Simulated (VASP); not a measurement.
# InGaSe (Immm) in VASP: single point with PBE

Aim: the single point of InGaSe with PBE.

Program: VASP 6.6.1. These are calculated values, not measurements. Logs are shortened: lines on timing, memory, paths and dates and some standing lists are left out, and cuts for length are marked.

**1. The cell of the first run**

It takes space group Immm (No. 71, orthorhombic). The conventional cell has a = 5.238 Å, b = 5.571 Å, c = 6.336 Å, α = 90.00°, β = 90.00°, γ = 90.00°. Within 3.9 Å of In (site symmetry mmm) lie 2 Ga at 2.79 Å and 6 Se at 3.17 to 3.82 Å. Ga (site symmetry mmm) has 2 Se at 2.62 Å and 2 In at 2.79 Å within 3.5 Å. Within 3.5 Å of Se (site symmetry mmm) lie 2 Ga at 2.62 Å and 2 In at 3.17 Å.

The cell was generated, and may not be a known phase.

**2. Single point, PBE**

Contents of INCAR:

```
ALGO = Normal ; EDIFF = 1E-6
ENCUT = 500 ; GGA = PE
GGA_COMPAT = False ; ISIF = 2
ISMEAR = 0 ; LASPH = True
LCHARG = True ; LELF = True
LREAL = False ; LVHAR = True
LWAVE = False ; NBANDS = 23
NELM = 120 ; PREC = Accurate
SIGMA = 0.15
```

Contents of KPOINTS:

```
k-points
0
Gamma
  4 4 4
```

Contents of POSCAR:

```
InGaSe
1.0
   -2.6189321522      2.7857273263      3.1681899592
    2.6189321522     -2.7857273263      3.1681899592
    2.6189321522      2.7857273263     -3.1681899592
In Ga Se
1 1 1
Direct
    0.5000000000      0.0000000000      0.5000000000
    0.0000000000      0.0000000000      0.0000000000
    0.0000000000      0.5000000000      0.5000000000
```

Potentials or basis: VASP PAW PBE potentials, release 64 (In_d, Ga_d, Se).

Command:

```sh
cat potpaw_PBE.64/In_d/POTCAR potpaw_PBE.64/Ga_d/POTCAR potpaw_PBE.64/Se/POTCAR > POTCAR
mpirun -np 1 vasp_std > vasp.out
```

OUTCAR:

```text
EDIFF = 1E-6
   ENCUT = 500
   GGA = PE
   ISIF = 2
   ISMEAR = 0
   LASPH = True
   LREAL = False
   NELM = 120
   PREC = Accurate

 ion  position               nearest neighbor table
   1  0.500  0.000  0.500-   2 2.79   2 2.79   3 3.17   3 3.17
   2  0.000  0.000  0.000-   3 2.62   3 2.62   1 2.79   1 2.79
   3  0.000  0.500  0.500-   2 2.62   2 2.62   1 3.17   1 3.17

  LATTYP: Found a body centered orthorhombic cell.
 ALAT       =     5.2378643044
 B/A-ratio  =     1.0636882380
 C/A-ratio  =     1.2097258635

  Lattice vectors:

 A1 = (  -2.6189321522,   2.7857273263,   3.1681899592)
 A2 = (   2.6189321522,  -2.7857273263,   3.1681899592)
 A3 = (   2.6189321522,   2.7857273263,  -3.1681899592)

Analysis of symmetry for initial positions (statically):
=====================================================================
 Subroutine PRICEL returns:
 Original cell was already a primitive cell.

 Routine SETGRP: Setting up the symmetry group for a
 body centered orthorhombic supercell.

 Subroutine GETGRP returns: Found  8 space group operations
 (whereof  8 operations were pure point group operations)
 out of a pool of  8 trial point group operations.

The static configuration has the point symmetry D_2h.

Analysis of symmetry for dynamics (positions and initial velocities):
=====================================================================
 Subroutine PRICEL returns:
 Original cell was already a primitive cell.

 Routine SETGRP: Setting up the symmetry group for a
 body centered orthorhombic supercell.

 Subroutine GETGRP returns: Found  8 space group operations
 (whereof  8 operations were pure point group operations)
 out of a pool of  8 trial point group operations.

The dynamic configuration has the point symmetry D_2h.

 Subroutine INISYM returns: Found  8 space group operations
 (whereof  8 operations are pure point group operations),
 and found     1 'primitive' translations

----------------------------------------------------------------------------------------

                                     Primitive cell

  volume of cell :      92.4558

  direct lattice vectors                    reciprocal lattice vectors
    -2.618932152  2.785727326  3.168189959     0.000000000  0.179486339  0.157818820
     2.618932152 -2.785727326  3.168189959     0.190917508  0.000000000  0.157818820
[... 77 lines left out ...]
   LASPH  =      T    aspherical Exc in radial PAW
   ENCUT  =  500.0 eV  36.75 Ry    6.06 a.u.   9.05  9.05  9.05*2*pi/ulx,y,z
   NELM   =    120;   NELMIN=  2; NELMDL= -5     # of ELM steps
   EDIFF  = 0.1E-05   stopping-criterion for ELM
   LREAL  =      F    real-space projection
   EDIFFG = 0.1E-04   stopping-criterion for IOM
   NSW    =      0    number of steps for IOM
   IBRION =     -1    ionic relax: 0-MD 1-quasi-New 2-CG
   NFREE  =      0    steps in history (QN), initial steepest desc. (CG)
   ISIF   =      2    stress and relaxation
   ISYM   =      2    0-nonsym 1-usesym 2-fastsym
   POTIM  = 0.5000    time-step for ionic-motion
   TEBEG  =    0.0;   TEEND  =   0.0 temperature during run
   PSTRESS=    0.0 pullay stress
   NELECT =      32.0000    total number of electrons
   NUPDOWN=      -1.0000    fix difference up-down
   EMIN   =  10.00;   EMAX   =-10.00  energy-range for DOS
   EFERMI =   0.00;   METHOD = LEGACY
   ISMEAR =     0;   SIGMA  =   0.15  broadening in eV -4-tet -1-fermi 0-gaus
   EFERMI_NEDOS =   21; number of points for ismear=-14 and -15
   IALGO  =     38    algorithm
   IMIX   =      4    mixing-type and parameters
     AMIX     =   0.40;   BMIX     =  1.00
     AMIX_MAG =   1.60;   BMIX_MAG =  1.00
  volume/ion in A,a.u.               =      30.82       207.97
  Fermi-wavevector in a.u.,A,eV,Ry     =   1.149424  2.172096 17.975674  1.321175
  Thomas-Fermi vector in A             =   2.286093
   LORBIT       =      0    0 simple, 1 ext, 2 COOP (PROOUT), +10 PAW based schemes
   GGA     = PE    functional components
   LHFCALC =     F    Hartree Fock is set to
   AEXX    =    0.0000 exact exchange contribution
   IVDW    =     0    specifies the selected vdW correction
   LEPSILON=     F    determine dielectric tensor
   LRPA    =     F    only Hartree local field effects (RPA)
 non-spin polarized calculation
 Gauss-broadening in eV      SIGMA  =   0.15
  energy-cutoff  :      500.00
  volume of cell :       92.46
 maximum number of plane-waves:      2368
   NGX = 19   NGY = 19   NGZ = 19

 number of electron      32.0000003 magnetization

 Free energy of the ion-electron system (eV)
  ---------------------------------------------------
  ext. energy  EPLUGINS =         0.00000000
  ---------------------------------------------------
  free energy    TOTEN  =        -9.01990815 eV

  energy without entropy =       -9.00384802  energy(sigma->0) =       -9.01187809

 E-fermi :   3.4794     XC(G=0):  -8.6660

 val. band max:        3.3172199667   @ k =   0.0000   0.0000   0.0000
 cond. band min:       3.4999751019   @ k =   0.2500   0.5000   0.0000
 fundamental gap:      0.1827551351
 Fermi energy:         3.4793721498

 k-point     1 :       0.0000    0.0000    0.0000
  band No.  band energies     occupation
      1     -11.8682      2.00000
      2     -11.8123      2.00000
      3     -11.7443      2.00000
      4     -11.7137      2.00000
      5     -11.6607      2.00000
      6     -11.2255      2.00000
[... 457 lines left out ...]
     22      11.0761      0.00000
     23      11.5504      0.00000

------------------------ aborting loop because EDIFF is reached ----------------------------------------

  FORCE on cell =-STRESS in cart. coord.  units (eV):
  Direction    XX          YY          ZZ          XY          YZ          ZX
  --------------------------------------------------------------------------------------
  -------------------------------------------------------------------------------------
  Total        0.4262414      0.2192809     -0.3367265      0.0000000      0.0000000      0.0000000
  in kB        7.3863884      3.7999444     -5.8351743      0.0000000      0.0000000      0.0000000
  external PRESSURE =       1.7837195 kB  Pullay stress =       0.0000000 kB

 VOLUME and BASIS-vectors are now :
 -----------------------------------------------------------------------------
  energy-cutoff  :      500.00
  volume of cell :       92.46
      direct lattice vectors                 reciprocal lattice vectors
    -2.618932152  2.785727326  3.168189959     0.000000000  0.179486339  0.157818820
     2.618932152 -2.785727326  3.168189959     0.190917508  0.000000000  0.157818820
     2.618932152  2.785727326 -3.168189959     0.190917508  0.179486339  0.000000000

 POSITION                                       TOTAL-FORCE (eV/Angst)
 -----------------------------------------------------------------------------------
      0.00000      2.78573      0.00000        -0.000000      0.000000      0.000000
      0.00000      0.00000      0.00000         0.000000     -0.000000     -0.000000
      2.61893      0.00000      0.00000         0.000000     -0.000000     -0.000000
 -----------------------------------------------------------------------------------
    total drift:                                0.000000      0.000000     -0.000000

  FREE ENERGIE OF THE ION-ELECTRON SYSTEM (eV)
  ---------------------------------------------------
  free  energy   TOTEN  =        -9.0199081507 eV

  energy  without entropy=       -9.0038480202  energy(sigma->0) =       -9.01187809
```

stdout:

```text
POSCAR found type information on POSCAR InGaSe
 POSCAR found :  3 types and       3 ions
 scaLAPACK will be used
 LDA part: xc-table for (Slater+PW92), standard interpolation
 POSCAR, INCAR and KPOINTS ok, starting setup
 FFT: planning ... GRIDC
 FFT: planning ... GRID_SOFT
 FFT: planning ... GRID
 WAVECAR not read
 entering main loop
```

Wall time 26 s (1 thread of Intel Xeon 8481C, shared host); peak memory 0.22 GiB.

What came out:

- Free energy: -9.0199 eV
- Pressure: 0.2 GPa
- Band gap on the k mesh: zero (bands 16 and 17 overlap by 1.04 eV)

Caveat: the k points lie up to 0.39 Å⁻¹ apart, too coarse for converged energies and pressures of a metal; spin-orbit coupling is left out, which moves the levels of the heavy elements.

The gap in the log of VASP goes by the Fermi energy; the results here count the filled bands.